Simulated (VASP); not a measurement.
A run of VASP 6.6.1 is set up as follows.

File INCAR:

```
SYSTEM = NbP
PREC = Accurate
ENCUT = 520
EDIFF = 1E-6
ISMEAR = 0
SIGMA = 0.1
LREAL = .FALSE.
LASPH = .TRUE.
NELM = 60
ALGO = Normal
ISIF = 2
LWAVE = .FALSE.
LCHARG = .TRUE.
GGA = PS
LELF = .TRUE.
LVHAR = .TRUE.
NBANDS = 26
ISYM = 0
```

Contents of KPOINTS:

```
regular mesh
0
G
  10 10 6
  0 0 0
```

Contents of POSCAR:

```
NbP
1.0
    3.3202500350      0.0000000000      0.0000000000
    0.0000000000      3.3202500350      0.0000000000
    1.6601250175     -1.6601250175      5.6451939461
Nb P
2 2
Direct
    0.2498125508      0.7501874492      0.5003748984
    0.4998125508      1.0001874492      1.0003748984
    0.6675588742      0.3324411258      0.6648822516
    0.9175588742      0.5824411258      0.1648822516
```

Potentials or basis: VASP PAW PBE potentials, release 64 (Nb_sv, P).

Launch:

```console
$ cat potpaw_PBE.64/Nb_sv/POTCAR potpaw_PBE.64/P/POTCAR > POTCAR
$ mpirun -np 1 vasp_std > vasp.out
```

(1) Predict the largest force.

(2) Predict the band gap on the k mesh.

(3) What does it give for the pressure?

## Answers

(1) 0.007 eV/Å.

(2) zero (bands 18 and 19 overlap by 0.07 eV).

(3) -0.2 GPa.

Caveat: the PAW data sets were made with another functional, which shifts forces and pressure a little.

The PBEsol single point behind this (4 atoms in its input) needed 7.7 min of wall time on one MPI rank of AMD EPYC 7R13. The host was shared with other jobs, which can slow a run.
